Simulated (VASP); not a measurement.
# Zr2Cd (Fmmm) in VASP: electric field gradients with LDA

Aim: the electric field gradients of Zr2Cd with LDA.

Everything below comes from runs of VASP 6.6.1. Logs are shortened: lines on timing, memory, paths and dates and some standing lists are left out, and cuts for length are marked.

## 1. The cell of the first run

It takes space group Fmmm (No. 69, orthorhombic). The conventional cell has a = 4.365 Å, b = 4.377 Å, c = 14.000 Å, α = 90.00°, β = 90.00°, γ = 90.00°. Within 4.1 Å of Zr (site symmetry mm2) lie 8 Zr at 3.09 to 3.15 Å and 4 Cd at 3.22 Å. Cd (site symmetry mmm) has 4 Cd at 3.09 Å and 8 Zr at 3.22 Å within 4.1 Å.

## 2. Electric field gradients, LDA

Input file INCAR:

```
SYSTEM = Zr2Cd
ALGO     = Normal         ! electronic algorithm
EDIFF    = 1E-8           ! SCF threshold, eV
ENCUT    = 520            ! plane-wave cutoff, eV
GGA      = CA             ! functional
ISIF     = 2              ! what is computed and relaxed
ISMEAR   = -1             ! smearing method
LASPH    = .True.         ! aspherical terms in the spheres
LCHARG   = .False.        ! write CHGCAR
LEFG     = .True.       
LREAL    = .False.        ! projectors in reciprocal space
LWAVE    = .False.        ! write WAVECAR
NBANDS   = 25             ! bands
NELM     = 100            ! most SCF steps
PREC     = Accurate       ! precision mode
SIGMA    = 0.05           ! smearing width, eV
```

Input file KPOINTS:

```
k-points
0
Gamma
  11 11 11
  0 0 0
```

Input file POSCAR:

```
Zr2Cd
1.0
    0.0000000000      2.1883400586      6.9998424303
    2.1823217250      0.0000000000      6.9998424303
    2.1823217250      2.1883400586      0.0000000000
Zr Cd
2 1
Direct
    0.1688392900      0.1688392900      0.8311607100
    0.8311607100      0.8311607100      0.1688392900
    0.5000000000      0.5000000000      0.5000000000
```

Potentials or basis: VASP PAW LDA potentials, release 64 (Zr_sv, Cd).

Run with:

```sh
$ cat potpaw_LDA.64/Zr_sv/POTCAR potpaw_LDA.64/Cd/POTCAR > POTCAR
$ mpirun -np 1 vasp_std > vasp.out
```

OUTCAR:

```text
SYSTEM = Zr2Cd
   EDIFF = 1E-8
   ENCUT = 520
   GGA = CA
   ISIF = 2
   ISMEAR = -1
   LASPH = .True.
   LREAL = .False.
   NELM = 100
   PREC = Accurate

 ion  position               nearest neighbor table
   1  0.169  0.169  0.831-   2 3.15   2 3.15   2 3.15   2 3.15   3 3.22   3 3.22   3 3.22   3 3.22

   2  0.831  0.831  0.169-   1 3.15   1 3.15   1 3.15   1 3.15   3 3.22   3 3.22   3 3.22   3 3.22

   3  0.500  0.500  0.500-   1 3.22   1 3.22   2 3.22   2 3.22   2 3.22   1 3.22   1 3.22   2 3.22

  LATTYP: Found a face centered orthorhombic cell.
 ALAT       =     4.3646434500
 B/A-ratio  =     1.0027577664
 C/A-ratio  =     3.2075208481

  Lattice vectors:

 A1 = (   0.0000000000,   2.1883400586,   6.9998424303)
 A2 = (   2.1823217250,   0.0000000000,   6.9998424303)
 A3 = (   2.1823217250,   2.1883400586,   0.0000000000)

Analysis of symmetry for initial positions (statically):
=====================================================================
 Subroutine PRICEL returns:
 Original cell was already a primitive cell.

 Routine SETGRP: Setting up the symmetry group for a
 face centered orthorhombic supercell.

 Subroutine GETGRP returns: Found  8 space group operations
 (whereof  8 operations were pure point group operations)
 out of a pool of  8 trial point group operations.

The static configuration has the point symmetry D_2h.

Analysis of symmetry for dynamics (positions and initial velocities):
=====================================================================
 Subroutine PRICEL returns:
 Original cell was already a primitive cell.

 Routine SETGRP: Setting up the symmetry group for a
 face centered orthorhombic supercell.

 Subroutine GETGRP returns: Found  8 space group operations
 (whereof  8 operations were pure point group operations)
 out of a pool of  8 trial point group operations.

The dynamic configuration has the point symmetry D_2h.

 Subroutine INISYM returns: Found  8 space group operations
 (whereof  8 operations are pure point group operations),
 and found     1 'primitive' translations

----------------------------------------------------------------------------------------

                                     Primitive cell

  volume of cell :      66.8578

  direct lattice vectors                    reciprocal lattice vectors
     0.000000000  2.188340059  6.999842430    -0.229113789  0.228483685  0.071430179
     2.182321725  0.000000000  6.999842430     0.229113789 -0.228483685  0.071430179
     2.182321725  2.188340059  0.000000000     0.229113789  0.228483685 -0.071430179

  length of vectors
     7.333936614  7.332143081  3.090527515     0.331361122  0.331361122  0.331361122

  position of ions in fractional coordinates (direct lattice)
     0.168839290  0.168839290  0.831160710
     0.831160710  0.831160710  0.168839290
     0.500000000  0.500000000  0.500000000

  ion indices of the primitive-cell ions
   primitive index   ion index
                 1           1
                 2           2
                 3           3

----------------------------------------------------------------------------------------

 KPOINTS: k-points

Automatic generation of k-mesh.
 Grid dimensions read from file:
 generate k-points for:   11   11   11

 Generating k-lattice:

  Cartesian coordinates                     Fractional coordinates (reciprocal lattice)
    -0.020828526  0.020771244  0.006493653     0.090909091  0.000000000  0.000000000
     0.020828526 -0.020771244  0.006493653     0.000000000  0.090909091  0.000000000
     0.020828526  0.020771244 -0.006493653    -0.000000000 -0.000000000  0.090909091

  Length of vectors
     0.030123738  0.030123738  0.030123738

  Shift w.r.t. Gamma in fractional coordinates (k-lattice)
     0.000000000  0.000000000  0.000000000

 Subroutine IBZKPT returns following result:
 ===========================================

 Found    216 irreducible k-points:

 Following reciprocal coordinates:
            Coordinates               Weight
  0.000000  0.000000  0.000000      1.000000
  0.090909 -0.000000 -0.000000      8.000000
  0.181818 -0.000000 -0.000000      8.000000
  0.272727 -0.000000 -0.000000      8.000000
  0.363636 -0.000000 -0.000000      8.000000
  0.454545 -0.000000 -0.000000      8.000000
[... 16 lines left out ...]
 -0.272727  0.181818  0.000000      8.000000
 -0.181818  0.181818  0.000000      4.000000
 [... further k-points ...]
   k-points           NKPTS =    216   k-points in BZ     NKDIM =    216   number of bands    NBANDS=     25
   number of dos      NEDOS =    301   number of ions     NIONS =      3
   total plane-waves  NPLWV =  75264
   dimension x,y,z NGX =    56 NGY =   56 NGZ =   24
   dimension x,y,z NGXF=   112 NGYF=  112 NGZF=   48
   ions per type =               2   1
   NGX,Y,Z   is equivalent  to a cutoff of  12.69, 12.70, 12.91 a.u.
   NGXF,Y,Z  is equivalent  to a cutoff of  25.39, 25.39, 25.82 a.u.
 SYSTEM =  Zr2Cd
   PREC   = accura    normal or accurate (medium, high low for compatibility)
   ISTART =      0    job   : 0-new  1-cont  2-samecut
   ICHARG =      2    charge: 1-file 2-atom 10-const
   ISPIN  =      1    spin polarized calculation?
   LNONCOLLINEAR =      F non collinear calculations
   LSORBIT =      F    spin-orbit coupling
   LASPH  =      T    aspherical Exc in radial PAW
   ENCUT  =  520.0 eV  38.22 Ry    6.18 a.u.  13.64 13.63  5.75*2*pi/ulx,y,z
   NELM   =    100;   NELMIN=  2; NELMDL= -5     # of ELM steps
   EDIFF  = 0.1E-07   stopping-criterion for ELM
   LREAL  =      F    real-space projection
   EDIFFG = 0.1E-06   stopping-criterion for IOM
   NSW    =      0    number of steps for IOM
   IBRION =     -1    ionic relax: 0-MD 1-quasi-New 2-CG
   NFREE  =      0    steps in history (QN), initial steepest desc. (CG)
   ISIF   =      2    stress and relaxation
   ISYM   =      2    0-nonsym 1-usesym 2-fastsym
   POTIM  = 0.5000    time-step for ionic-motion
   TEBEG  =    0.0;   TEEND  =   0.0 temperature during run
   PSTRESS=    0.0 pullay stress
   NELECT =      36.0000    total number of electrons
   NUPDOWN=      -1.0000    fix difference up-down
   EMIN   =  10.00;   EMAX   =-10.00  energy-range for DOS
   EFERMI =   0.00;   METHOD = LEGACY
   ISMEAR =    -1;   SIGMA  =   0.05  broadening in eV -4-tet -1-fermi 0-gaus
   EFERMI_NEDOS =   21; number of points for ismear=-14 and -15
   IALGO  =     38    algorithm
   IMIX   =      4    mixing-type and parameters
     AMIX     =   0.40;   BMIX     =  1.00
     AMIX_MAG =   1.60;   BMIX_MAG =  1.00
  volume/ion in A,a.u.               =      22.29       150.39
  Fermi-wavevector in a.u.,A,eV,Ry     =   1.331859  2.516849 24.134687  1.773849
  Thomas-Fermi vector in A             =   2.460838
   LORBIT       =      0    0 simple, 1 ext, 2 COOP (PROOUT), +10 PAW based schemes
   GGA     = CA    functional components
   LHFCALC =     F    Hartree Fock is set to
   AEXX    =    0.0000 exact exchange contribution
   IVDW    =     0    specifies the selected vdW correction
   LEPSILON=     F    determine dielectric tensor
   LRPA    =     F    only Hartree local field effects (RPA)
 non-spin polarized calculation
  energy-cutoff  :      520.00
  volume of cell :       66.86
 maximum number of plane-waves:      1818
   NGX = 27   NGY = 27   NGZ = 11

 number of electron      36.0000003 magnetization

 Free energy of the ion-electron system (eV)
  ---------------------------------------------------
  ext. energy  EPLUGINS =         0.00000000
  ---------------------------------------------------
  free energy    TOTEN  =       -20.50182898 eV

  energy without entropy =      -20.47559560  energy(sigma->0) =      -20.48871229

 E-fermi :   6.7928     XC(G=0): -11.4115

 val. band max:        6.7879373622   @ k =   0.2727   0.0000   0.2727
 cond. band min:       6.7948171588   @ k =   0.1818  -0.1818   0.0909
 fundamental gap:      0.0068797966
 Fermi energy:         6.7927674210

 k-point     1 :       0.0000    0.0000    0.0000
  band No.  band energies     occupation
      1     -41.6323      2.00000
      2     -41.5184      2.00000
      3     -20.0619      2.00000
      4     -19.5094      2.00000
      5     -19.4832      2.00000
      6     -19.4802      2.00000
[... 17 lines left out ...]
     24      10.6946      0.00000
     25      11.0653      0.00000

 k-point     2 :       0.0909   -0.0000   -0.0000
  band No.  band energies     occupation
      1     -41.6243      2.00000
      2     -41.5149      2.00000
      3     -20.0503      2.00000
      4     -19.5933      2.00000
      5     -19.4728      2.00000
      6     -19.4580      2.00000
[... 17 lines left out ...]
     24      10.8297      0.00000
     25      11.2286      0.00000

 k-point     3 :       0.1818   -0.0000   -0.0000
  band No.  band energies     occupation
      1     -41.6021      2.00000
      2     -41.5059      2.00000
      3     -20.0249      2.00000
      4     -19.7552      2.00000
      5     -19.5012      2.00000
      6     -19.4572      2.00000
[... 17 lines left out ...]
     24      11.1186      0.00000
     25      11.1433      0.00000

 k-point     4 :       0.2727   -0.0000   -0.0000
  band No.  band energies     occupation
      1     -41.5710      2.00000
      2     -41.4958      2.00000
      3     -20.0269      2.00000
      4     -19.9473      2.00000
      5     -19.6440      2.00000
      6     -19.4767      2.00000
[... 17 lines left out ...]
     24      10.7071      0.00000
     25      11.4610      0.00000
[... 477 lines left out ...]
 k-point    22 :      -0.3636    0.1818    0.0000
  band No.  band energies     occupation
      1     -41.5112      2.00000
      2     -41.4949      2.00000
      3     -20.2040      2.00000
      4     -20.1944      2.00000
      5     -19.6279      2.00000
      6     -19.5688      2.00000
[... 17 lines left out ...]
     24      10.7832      0.00000
     25      11.1064      0.00000

 k-point    23 :      -0.2727    0.1818    0.0000
  band No.  band energies     occupation
      1     -41.5113      2.00000
      2     -41.4948      2.00000
      3     -20.2019      2.00000
      4     -20.1960      2.00000
      5     -19.6309      2.00000
      6     -19.5664      2.00000
[... 17 lines left out ...]
     24      10.8517      0.00000
     25      11.1029      0.00000

 k-point    24 :      -0.1818    0.1818    0.0000
  band No.  band energies     occupation
      1     -41.5383      2.00000
      2     -41.4904      2.00000
      3     -20.1119      2.00000
      4     -20.1089      2.00000
      5     -19.6776      2.00000
      6     -19.5132      2.00000
[... 17 lines left out ...]
     24      10.6839      0.00000
     25      11.3493      0.00000

 [... further k-points ...]

------------------------ aborting loop because EDIFF is reached ----------------------------------------

  FORCE on cell =-STRESS in cart. coord.  units (eV):
  Direction    XX          YY          ZZ          XY          YZ          ZX
  --------------------------------------------------------------------------------------
  -------------------------------------------------------------------------------------
  Total       -2.6619209     -2.6912744     -2.5363816      0.0000000      0.0000000      0.0000000
  in kB      -63.7901869    -64.4936154    -60.7817674      0.0000000      0.0000000      0.0000000
  external PRESSURE =     -63.0218565 kB  Pullay stress =       0.0000000 kB

 VOLUME and BASIS-vectors are now :
 -----------------------------------------------------------------------------
  energy-cutoff  :      520.00
  volume of cell :       66.86
      direct lattice vectors                 reciprocal lattice vectors
     0.000000000  2.188340059  6.999842430    -0.229113789  0.228483685  0.071430179
     2.182321725  0.000000000  6.999842430     0.229113789 -0.228483685  0.071430179
     2.182321725  2.188340059  0.000000000     0.229113789  0.228483685 -0.071430179

 POSITION                                       TOTAL-FORCE (eV/Angst)
 -----------------------------------------------------------------------------------
      2.18232      2.18834      2.36370        -0.000000      0.000000      0.013944
      2.18232      2.18834     11.63599        -0.000000      0.000000     -0.013944
      2.18232      2.18834      6.99984         0.000000      0.000000      0.000000
 -----------------------------------------------------------------------------------
    total drift:                                0.000000      0.000000      0.000000

  FREE ENERGIE OF THE ION-ELECTRON SYSTEM (eV)
  ---------------------------------------------------
  free  energy   TOTEN  =       -20.5018289766 eV

  energy  without entropy=      -20.4755955992  energy(sigma->0) =      -20.48871229

 Electric field gradients (V/A^2)
---------------------------------------------------------------------
 ion       V_xx      V_yy      V_zz      V_xy      V_xz      V_yz
---------------------------------------------------------------------
   1       2.707     3.395    -6.103     0.000     0.000     0.000
   2       2.707     3.395    -6.103     0.000     0.000     0.000
   3      51.206    50.840  -102.046     0.002     0.000     0.000
---------------------------------------------------------------------

 Electric field gradients after diagonalization (V/A^2)
 (convention: |V_zz| > |V_xx| > |V_yy|)
----------------------------------------------------------------------
 ion       V_xx      V_yy      V_zz     asymmetry (V_yy - V_xx)/ V_zz
----------------------------------------------------------------------
   1       3.395     2.707    -6.103       0.113
   2       3.395     2.707    -6.103       0.113
   3      51.206    50.839  -102.046       0.004
----------------------------------------------------------------------

           NMR quadrupolar parameters

 Cq : quadrupolar parameter    Cq=e*Q*V_zz/h
 eta: asymmetry parameters     (V_yy - V_xx)/ V_zz
 Q  : nuclear electric quadrupole moment in mb (millibarn)
----------------------------------------------------------------------
 ion       Cq(MHz)       eta       Q (mb)
----------------------------------------------------------------------
   1      -0.015       0.113       1.000
   2      -0.015       0.113       1.000
   3      -0.247       0.004       1.000
----------------------------------------------------------------------
```

It took 11 min on 1 thread of Intel Xeon 8481C, shared host; peak memory 0.46 GiB.

Results:

```
Free energy                             : -20.5018 eV
Pressure                                : -6.3 GPa
Largest force                           : 0.014 eV/Å
Band gap on the k mesh                  : zero (bands 18 and 19 overlap by 0.47 eV)
Largest electric field gradient by atom : Zr -6.1; Cd -102.0 V/Å²
```

Forces on the atoms (eV/Å):
```
Zr   0.000  0.000  0.014
Zr   0.000  0.000 -0.014
Cd   0.000  0.000  0.000
```

Levels at points of the mesh, in eV from the Fermi level:
| k point | band 16 | band 17 | band 18 | band 19 | band 20 | band 21 |
| --- | --- | --- | --- | --- | --- | --- |
| (0.00, 0.00, 0.00) | -2.62 | -1.71 | -0.22 | -0.17 | 2.02 | 2.11 |

Electric field gradients, principal values (V/Å²):
```
atom   least  middle  greatest (by size)
1 Zr   2.707   3.395              -6.103
2 Zr   2.707   3.395              -6.103
3 Cd  50.839  51.206            -102.046
```

Caveat: the cell stands under tension; without QUAD_EFG the Cq values of the log hold for a quadrupole moment of 1 mb, not for the nuclei.
